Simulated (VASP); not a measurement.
Runs of VASP 6.6.1 on TiSi2. The structure is that of space group Fddd (No. 70), or close to it. The cells are those of the table. 

| task | cell | gap on the mesh (eV) | pressure (GPa) | largest force (eV/Å) |
| --- | --- | --- | --- | --- |
| single point | a = 5.835, b = 4.773, c = 4.760 Å, angles 75.5, 52.4, 52.2°, 6 atoms | none | 8.4 | 0.17 |
| electric field gradients | a = 5.895, b = 4.847, c = 4.760 Å, angles 75.7, 52.8, 51.5°, 6 atoms | none | 4.1 | 0.19 |
| single point | a = 5.805, b = 4.785, c = 4.662 Å, angles 75.8, 53.0, 51.1°, 6 atoms | none | (a) | 0.22 |
| single point | a = 5.955, b = 4.896, c = 4.807 Å, angles 75.7, 52.8, 51.5°, 6 atoms | none | -0.3 | 0.18 |
| single point | a = 5.886, b = 4.851, c = 4.728 Å, angles 75.8, 53.0, 51.1°, 6 atoms | none | (b) | 0.21 |

Alike in all rows: level PBE; potentials or basis VASP PAW PBE potentials, release 64 (Ti_sv, Si); no spin polarisation; k mesh 8 × 8 × 8; cutoff (eV) 520; smearing fermi-dirac 0.08 eV.

Fill in the values left out.

(a) 13.1; (b) 5.5.

Caveats: the cell stands under pressure (at least some runs); the stress differs along the axes, from 3 to 17 GPa (at least some runs).

A gap of «none» marks levels without a gap at the run's occupations.

Time and hardware: 5 timed runs behind this (inputs of 6 atoms) took 3.7 to 5.6 min of wall time each (median 4.3 min), on one MPI rank of Intel Xeon Platinum 8259CL (Skylake/Cascade Lake) or Intel Xeon Platinum 8488C (Sapphire Rapids). Launch command: `mpirun -np 1 vasp_std > vasp.out`. The hosts were shared with other jobs.
